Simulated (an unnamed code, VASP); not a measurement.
# One calculation of ZrAgO4, two programs

File INCAR:

```
PREC = Accurate
ENCUT = 600
EDIFF = 1E-6
ISMEAR = 0
SIGMA = 0.1
LREAL = False
LASPH = True
NELM = 80
ALGO = Normal
ISIF = 3
LWAVE = False
LCHARG = False
GGA = PE
IBRION = 2
NSW = 100
EDIFFG = -0.01
```

File KPOINTS:

```
Automatic mesh
0
Gamma
  10 10 8
```

Contents of POSCAR:

```
ZrAgO4
1.0
    3.6665113251      0.0000000000      0.0000000000
    0.0000000000      3.6665113251      0.0000000000
    0.0000000000      0.0000000000      5.1930165083
Zr Ag O
1 1 4
Direct
    0.0000000000      0.0000000000      0.0000000000
    0.5000000000      0.5000000000      0.5000000000
    0.5000000000      0.0000000000      0.2367523289
    0.0000000000      0.5000000000      0.7632476711
    0.5000000000      0.0000000000      0.7632476711
    0.0000000000      0.5000000000      0.2367523289
```

Input for the unnamed code:

```yaml
crystal:
  lattice:
    - [3.6665113251, 0.0, 0.0]
    - [0.0, 3.6665113251, 0.0]
    - [0.0, 0.0, 5.1930165083]
  atoms:
    - { symbol: Zr, position: [0.0, 0.0, 0.0] }
    - { symbol: Ag, position: [0.5, 0.5, 0.5] }
    - { symbol: O, position: [0.5, 0.0, 0.2367523289] }
    - { symbol: O, position: [0.0, 0.5, 0.7632476711] }
    - { symbol: O, position: [0.5, 0.0, 0.7632476711] }
    - { symbol: O, position: [0.0, 0.5, 0.2367523289] }
basis:
  ecutwfc: 420
kpoints:
  mp_grid: { grid: [10, 10, 8] }
hamiltonian:
  xc: pbe
scf:
  occupations: { method: gaussian, width: 0.1 }
output:
  forces: true
  stress: true
  eigenvalues: true
relax:
  adjacent_minimum: "off"
  f_tol: 0.01
  max_steps: 80
  cell: { stress_tol: 0.05 }
```

Alike in both runs: task relaxation of cell and atoms; functional PBE; k mesh 10 × 10 × 8; occupations gaussian, width 0.1 eV; no spin polarisation.

|  | VASP | unnamed code |
| --- | --- | --- |
| version | VASP 6.6.1 | unnamed code |
| potentials or method | VASP PAW PBE potentials, release 64 (Zr_sv, Ag, O) | scalar-relativistic, plane waves, PAW |
| plane-wave cutoff (eV) | 600 | 420 |
| valence electrons in the cell | 47 | 55 |

The unnamed code gave:

* gap on the k mesh at the Fermi level, each at its own relaxed structure (eV): none
* relaxed volume (Å³/atom): 11.64
* relaxed length of the cell vector where the two differ most in proportion (Å): 5.193

Task: Estimate VASP's values.

Result: gap on the k mesh at the Fermi level, each at its own relaxed structure (eV): none; relaxed volume (Å³/atom): 11.63; relaxed length of the cell vector where the two differ most in proportion (Å): 5.191.

A gap of «none» marks a metal or a gap that the smearing closes. VASP's potentials hold 47 valence electrons a cell and the unnamed code's 55, so a difference there can come from the potentials and not from the codes.

Run times:

- unnamed code: 25 s of wall time on 1 thread of an Intel Xeon Platinum 8488C (Sapphire Rapids), started by `dft run input.yaml --threads 1 --pin off --max-ram 2048MiB --backend cpu --events-out ev --progress --plain --runs-dir out`.

Each time is that of a single run on a shared host, so it is rough. The unnamed code's time covers its whole relaxation, of 2 steps. The unnamed code was a development build.
